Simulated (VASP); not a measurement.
# Si2W (I4/mmm) in VASP: further runs, part 2 of 2

VASP 6.6.1. The steps go on from the part before.

## Step 3: Single point, PBEsol (biaxial strain in the a-b plane: -1.5 %, then relaxed in part)

Input file INCAR:

```
SYSTEM = Si2W
PREC     = Accurate       ! precision mode
ENCUT    = 520            ! plane-wave cutoff, eV
EDIFF    = 1E-6           ! SCF threshold, eV
ISMEAR   = 0              ! smearing method
SIGMA    = 0.1            ! smearing width, eV
LREAL    = .FALSE.        ! projectors in reciprocal space
LASPH    = .TRUE.         ! aspherical terms in the spheres
NELM     = 80             ! most SCF steps
ALGO     = Normal         ! electronic algorithm
ISIF     = 2              ! what is computed and relaxed
LWAVE    = .FALSE.        ! write WAVECAR
LCHARG   = .FALSE.        ! write CHGCAR
GGA      = PS             ! functional
NBANDS   = 31             ! bands
```

Input file KPOINTS:

```
Automatic mesh
0
G
  12 12 6
  0 0 0
```

Input file POSCAR:

```
Si2W
1.0
    3.1544620687      0.0000000000      0.0000000000
    0.0000000000      3.1544620687      0.0000000000
    0.0000000000      0.0000000000      7.8628335443
Si W
4 2
Direct
    0.0000000000      0.0000000000      0.3341041101
    0.5000000000      0.5000000000      0.1658958899
    0.5000000000      0.5000000000      0.8341041101
    0.0000000000      0.0000000000      0.6658958899
    0.0000000000      0.0000000000      0.0000000000
    0.5000000000      0.5000000000      0.5000000000
```

Potentials or basis: VASP PAW PBE potentials, release 64 (Si, W_sv).

Command:

```sh
$ cat potpaw_PBE.64/Si/POTCAR potpaw_PBE.64/W_sv/POTCAR > POTCAR
$ mpirun -np 1 vasp_std > vasp.out
```

OUTCAR:

```text
SYSTEM = Si2W
   PREC = Accurate
   ENCUT = 520
   EDIFF = 1E-6
   ISMEAR = 0
   LREAL = .FALSE.
   LASPH = .TRUE.
   NELM = 80
   ISIF = 2
   GGA = PS

 ion  position               nearest neighbor table
   1  0.000  0.000  0.334-   6 2.58   6 2.58   6 2.58   6 2.58   2 2.59   2 2.59   2 2.59   2 2.59
                             4 2.61   5 2.63
   2  0.500  0.500  0.166-   5 2.58   5 2.58   5 2.58   5 2.58   1 2.59   1 2.59   1 2.59   1 2.59
                             3 2.61   6 2.63
   3  0.500  0.500  0.834-   5 2.58   5 2.58   5 2.58   5 2.58   4 2.59   4 2.59   4 2.59   4 2.59
                             2 2.61   6 2.63
   4  0.000  0.000  0.666-   6 2.58   6 2.58   6 2.58   6 2.58   3 2.59   3 2.59   3 2.59   3 2.59
                             1 2.61   5 2.63
   5  0.000  0.000  0.000-   2 2.58   3 2.58   2 2.58   3 2.58   2 2.58   3 2.58   2 2.58   3 2.58
                             1 2.63   4 2.63
   6  0.500  0.500  0.500-   1 2.58   4 2.58   1 2.58   4 2.58   1 2.58   4 2.58   1 2.58   4 2.58
                             3 2.63   2 2.63

  LATTYP: Found a simple tetragonal cell.
 ALAT       =     3.1544620687
 C/A-ratio  =     2.4926067815

  Lattice vectors:

 A1 = (   3.1544620687,   0.0000000000,   0.0000000000)
 A2 = (   0.0000000000,   3.1544620687,   0.0000000000)
 A3 = (   0.0000000000,   0.0000000000,   7.8628335443)

Analysis of symmetry for initial positions (statically):
=====================================================================
 Subroutine PRICEL returns following result:

  LATTYP: Found a body centered tetragonal cell.
 ALAT       =     3.1544620687
 C/A-ratio  =     2.4926067815

  Lattice vectors:

 A1 = (  -1.5772310344,   1.5772310344,   3.9314167722)
 A2 = (   1.5772310344,  -1.5772310344,   3.9314167722)
 A3 = (   1.5772310344,   1.5772310343,  -3.9314167722)

   2 primitive cells build up your supercell.

 Routine SETGRP: Setting up the symmetry group for a
 simple tetragonal supercell.

 Subroutine GETGRP returns: Found 16 space group operations
 (whereof 16 operations were pure point group operations)
 out of a pool of 16 trial point group operations.

The static configuration has the point symmetry D_4h.

Analysis of symmetry for dynamics (positions and initial velocities):
=====================================================================
 Subroutine PRICEL returns following result:

  LATTYP: Found a body centered tetragonal cell.
 ALAT       =     3.1544620687
 C/A-ratio  =     2.4926067815

  Lattice vectors:

 A1 = (  -1.5772310344,   1.5772310344,   3.9314167722)
 A2 = (   1.5772310344,  -1.5772310344,   3.9314167722)
 A3 = (   1.5772310344,   1.5772310343,  -3.9314167722)

   2 primitive cells build up your supercell.

 Routine SETGRP: Setting up the symmetry group for a
 simple tetragonal supercell.

 Subroutine GETGRP returns: Found 16 space group operations
 (whereof 16 operations were pure point group operations)
 out of a pool of 16 trial point group operations.

The dynamic configuration has the point symmetry D_4h.

 Subroutine INISYM returns: Found 16 space group operations
 (whereof 16 operations are pure point group operations),
 and found     2 'primitive' translations

[... 52 lines left out ...]
            Coordinates               Weight
  0.000000  0.000000  0.000000      1.000000
  0.083333  0.000000  0.000000      4.000000
  0.166667  0.000000  0.000000      4.000000
  0.250000  0.000000  0.000000      4.000000
  0.333333  0.000000  0.000000      4.000000
  0.416667  0.000000  0.000000      4.000000
[... 16 lines left out ...]
  0.333333  0.333333  0.000000      4.000000
  0.416667  0.333333  0.000000      8.000000
 [... further k-points ...]
   k-points           NKPTS =    112   k-points in BZ     NKDIM =    112   number of bands    NBANDS=     31
   number of dos      NEDOS =    301   number of ions     NIONS =      6
   total plane-waves  NPLWV =  34560
   dimension x,y,z NGX =    24 NGY =   24 NGZ =   60
   dimension x,y,z NGXF=    48 NGYF=   48 NGZF=  120
   ions per type =               4   2
   NGX,Y,Z   is equivalent  to a cutoff of  12.65, 12.65, 12.69 a.u.
   NGXF,Y,Z  is equivalent  to a cutoff of  25.30, 25.30, 25.37 a.u.
 SYSTEM =  Si2W
   PREC   = accura    normal or accurate (medium, high low for compatibility)
   ISTART =      0    job   : 0-new  1-cont  2-samecut
   ICHARG =      2    charge: 1-file 2-atom 10-const
   ISPIN  =      1    spin polarized calculation?
   LNONCOLLINEAR =      F non collinear calculations
   LSORBIT =      F    spin-orbit coupling
   LASPH  =      T    aspherical Exc in radial PAW
   ENCUT  =  520.0 eV  38.22 Ry    6.18 a.u.   5.87  5.87 14.62*2*pi/ulx,y,z
   NELM   =     80;   NELMIN=  2; NELMDL= -5     # of ELM steps
   EDIFF  = 0.1E-05   stopping-criterion for ELM
   LREAL  =      F    real-space projection
   EDIFFG = 0.1E-04   stopping-criterion for IOM
   NSW    =      0    number of steps for IOM
   IBRION =     -1    ionic relax: 0-MD 1-quasi-New 2-CG
   NFREE  =      0    steps in history (QN), initial steepest desc. (CG)
   ISIF   =      2    stress and relaxation
   ISYM   =      2    0-nonsym 1-usesym 2-fastsym
   POTIM  = 0.5000    time-step for ionic-motion
   TEBEG  =    0.0;   TEEND  =   0.0 temperature during run
   PSTRESS=    0.0 pullay stress
   NELECT =      44.0000    total number of electrons
   NUPDOWN=      -1.0000    fix difference up-down
   EMIN   =  10.00;   EMAX   =-10.00  energy-range for DOS
   EFERMI =   0.00;   METHOD = LEGACY
   ISMEAR =     0;   SIGMA  =   0.10  broadening in eV -4-tet -1-fermi 0-gaus
   EFERMI_NEDOS =   21; number of points for ismear=-14 and -15
   IALGO  =     38    algorithm
   IMIX   =      4    mixing-type and parameters
     AMIX     =   0.40;   BMIX     =  1.00
     AMIX_MAG =   1.60;   BMIX_MAG =  1.00
  volume/ion in A,a.u.               =      13.04        88.00
  Fermi-wavevector in a.u.,A,eV,Ry     =   1.351292  2.553571 24.844097  1.825990
  Thomas-Fermi vector in A             =   2.478726
   LORBIT       =      0    0 simple, 1 ext, 2 COOP (PROOUT), +10 PAW based schemes
   GGA     = PS    functional components
   LHFCALC =     F    Hartree Fock is set to
   AEXX    =    0.0000 exact exchange contribution
   IVDW    =     0    specifies the selected vdW correction
   LEPSILON=     F    determine dielectric tensor
   LRPA    =     F    only Hartree local field effects (RPA)
 non-spin polarized calculation
 Gauss-broadening in eV      SIGMA  =   0.10
  energy-cutoff  :      520.00
  volume of cell :       78.24
 maximum number of plane-waves:      2140
 NGX is ok and might be reduce to    24

 number of electron      44.0000002 magnetization

 Free energy of the ion-electron system (eV)
  ---------------------------------------------------
  ext. energy  EPLUGINS =         0.00000000
  ---------------------------------------------------
  free energy    TOTEN  =       -53.21193520 eV

  energy without entropy =      -53.20843986  energy(sigma->0) =      -53.21018753

 E-fermi :  12.4507     XC(G=0): -12.7668

 val. band max:       12.4324362939   @ k =   0.0833   0.0000   0.1667
 cond. band min:      12.4718568183   @ k =   0.0000   0.0000   0.1667
 fundamental gap:      0.0394205243
 Fermi energy:        12.4506588301

 k-point     1 :       0.0000    0.0000    0.0000
  band No.  band energies     occupation
      1     -61.3810      2.00000
      2     -61.3808      2.00000
      3     -25.7168      2.00000
      4     -25.6979      2.00000
      5     -25.6233      2.00000
      6     -25.6233      2.00000
[... 805 lines left out ...]
     30      16.7168      0.00000
     31      17.7342      0.00000

 [... further k-points ...]

------------------------ aborting loop because EDIFF is reached ----------------------------------------

  FORCE on cell =-STRESS in cart. coord.  units (eV):
  Direction    XX          YY          ZZ          XY          YZ          ZX
  --------------------------------------------------------------------------------------
  -------------------------------------------------------------------------------------
  Total        4.3136191      4.3136191      0.1675320      0.0000000     -0.0000000      0.0000000
  in kB       88.3329372     88.3329372      3.4306678      0.0000000     -0.0000000      0.0000000
  external PRESSURE =      60.0321807 kB  Pullay stress =       0.0000000 kB

 VOLUME and BASIS-vectors are now :
 -----------------------------------------------------------------------------
  energy-cutoff  :      520.00
  volume of cell :       78.24
      direct lattice vectors                 reciprocal lattice vectors
     3.154462069  0.000000000  0.000000000     0.317011262  0.000000000  0.000000000
     0.000000000  3.154462069  0.000000000     0.000000000  0.317011262  0.000000000
     0.000000000  0.000000000  7.862833544     0.000000000  0.000000000  0.127180614

 POSITION                                       TOTAL-FORCE (eV/Angst)
 -----------------------------------------------------------------------------------
      0.00000      0.00000      2.62701         0.000000     -0.000000     -0.006749
      1.57723      1.57723      1.30441         0.000000     -0.000000      0.006749
      1.57723      1.57723      6.55842        -0.000000      0.000000     -0.006749
      0.00000      0.00000      5.23583        -0.000000      0.000000      0.006749
      0.00000      0.00000      0.00000         0.000000      0.000000      0.000000
      1.57723      1.57723      3.93142        -0.000000     -0.000000      0.000000
 -----------------------------------------------------------------------------------
    total drift:                                0.000000      0.000000     -0.000000

  FREE ENERGIE OF THE ION-ELECTRON SYSTEM (eV)
  ---------------------------------------------------
  free  energy   TOTEN  =       -53.2119351973 eV

  energy  without entropy=      -53.2084398576  energy(sigma->0) =      -53.21018753
```

It took 99 s on 1 thread of AMD EPYC 9R45 (Zen 5), shared host; peak memory 0.3 GiB.

What came out:

```
Free energy            : -53.2119 eV
Pressure               : 6.0 GPa
Largest force          : 0.007 eV/Å
Band gap on the k mesh : zero (bands 22 and 23 overlap by 1.19 eV)
```

Forces in eV/Å, atoms in the order of the input:
```
Si   0.000  0.000 -0.007
Si   0.000  0.000  0.007
Si   0.000  0.000 -0.007
Si   0.000  0.000  0.007
W    0.000  0.000  0.000
W    0.000  0.000  0.000
```

Levels at points of the mesh, in eV from the Fermi level:
| k point | band 20 | band 21 | band 22 | band 23 | band 24 | band 25 |
| --- | --- | --- | --- | --- | --- | --- |
| (0.00, 0.00, 0.00) | -0.78 | -0.64 | -0.64 | 0.69 | 0.86 | 2.68 |
| (0.50, 0.00, 0.00) | -2.80 | -0.74 | -0.74 | 1.96 | 1.96 | 3.10 |
| (0.50, 0.50, 0.00) | -3.64 | -1.80 | -1.80 | 2.61 | 2.61 | 3.14 |
| (0.00, 0.00, 0.50) | -2.35 | 0.77 | 0.77 | 1.61 | 1.61 | 1.61 |
| (0.50, 0.00, 0.50) | -2.85 | -0.51 | -0.51 | 2.87 | 2.87 | 2.88 |
| (0.50, 0.50, 0.50) | -2.63 | -2.63 | -2.63 | -0.07 | -0.07 | 3.14 |

Caveat: the cell differs from its parent crystal (biaxial strain in the a-b plane: -1.5 %, then relaxed in part); the stress differs along the axes, from 0 to 9 GPa; the PAW data sets were made with another functional, which shifts forces and pressure a little; spin-orbit coupling is left out, which moves the levels of the heavy elements.

The gap in the log of VASP goes by the Fermi energy; the results here count the filled bands.